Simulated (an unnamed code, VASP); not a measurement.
## Two plane-wave programs on MgO

File POSCAR:

```
MgO
1.0
    2.6546370080      0.0000000000      0.0000000000
    0.0000000000      2.6546370080      0.0000000000
    0.0000000000      0.0000000000      2.6546370080
Mg O
1 1
Direct
    0.0000000000      0.0000000000      0.0000000000
    0.5000000000      0.5000000000      0.5000000000
```

The input INCAR.step1:

```
ALGO = Normal ; EDIFF = 1E-5
EDIFFG = -0.005 ; ENCUT = 920
GGA = PE ; GGA_COMPAT = F
IBRION = 2 ; ISIF = 3
ISMEAR = 0 ; LASPH = T
LCHARG = F ; LREAL = F
LWAVE = T ; NELM = 120
NELMIN = 4 ; NSW = 100
PREC = Accurate ; SIGMA = 0.1
```

Contents of INCAR.step2:

```
ALGO = Normal ; EDIFF = 1E-7
EDIFFG = -0.04 ; ENCUT = 920
GGA_COMPAT = F ; IBRION = 2
ISIF = 3 ; ISMEAR = 0
ISTART = 1 ; LASPH = T
LCHARG = F ; LMIXTAU = T
LREAL = F ; LWAVE = F
METAGGA = R2SCAN ; NELM = 120
NELMIN = 4 ; NSW = 90
PREC = Accurate ; SIGMA = 0.1
```

KPOINTS

```
k-points
0
Gamma
  6 6 6
```

Input for the unnamed code:

```yaml
crystal:
  lattice:
    - [2.654637008, 0.0, 0.0]
    - [0.0, 2.654637008, 0.0]
    - [0.0, 0.0, 2.654637008]
  atoms:
    - { symbol: Mg, position: [0.0, 0.0, 0.0] }
    - { symbol: O, position: [0.5, 0.5, 0.5] }
basis:
  ecutwfc: 500
kpoints:
  mp_grid: { grid: [6, 6, 6] }
hamiltonian:
  xc: r2scan
scf:
  occupations: { method: gaussian, width: 0.1 }
  lower_state_search: "off"
output:
  forces: true
  stress: true
  eigenvalues: true
relax:
  adjacent_minimum: "off"
  f_tol: 0.04
  max_steps: 70
  cell: { stress_tol: 0.4 }
```

Alike in both runs: task relaxation of cell and atoms; functional r2SCAN; k mesh 6 × 6 × 6; occupations gaussian, width 0.1 eV; no spin polarisation.

|  | VASP | unnamed code |
| --- | --- | --- |
| version | VASP 6.6.1 | unnamed code |
| potentials or method | VASP PAW PBE potentials, release 64 (Mg_sv, O) | scalar-relativistic, plane waves, PAW |
| plane-wave cutoff (eV) | 920 | 500 |
| valence electrons in the cell | 16 | 16 |

|  | VASP | unnamed code | unnamed code less VASP |
| --- | --- | --- | --- |
| gap on the k mesh at the Fermi level, each at its own relaxed structure (eV) | 3.47 | 3.50 | +0.027 |
| relaxed volume (Å³/atom) | 9.07 | 9.02 | -0.050 |
| relaxed length of the cell vector where the two differ most in proportion (Å) | 2.627 | 2.622 | -0.0048 |

VASP's potentials were made for PBE, not for r2SCAN.

Cost of the runs:

- unnamed code: 2.2 s of wall time on 1 thread of an Intel Xeon 6975P-C (Granite Rapids), started by `dft run input.yaml --threads 1 --pin off --max-ram 3072MiB --backend cpu --events-out ev --progress --plain --runs-dir out`.

Each time is that of a single run on a shared host, so it is rough. The unnamed code's time covers its whole relaxation, of 4 steps. The unnamed code was a development build. These times show the scale of the cost.
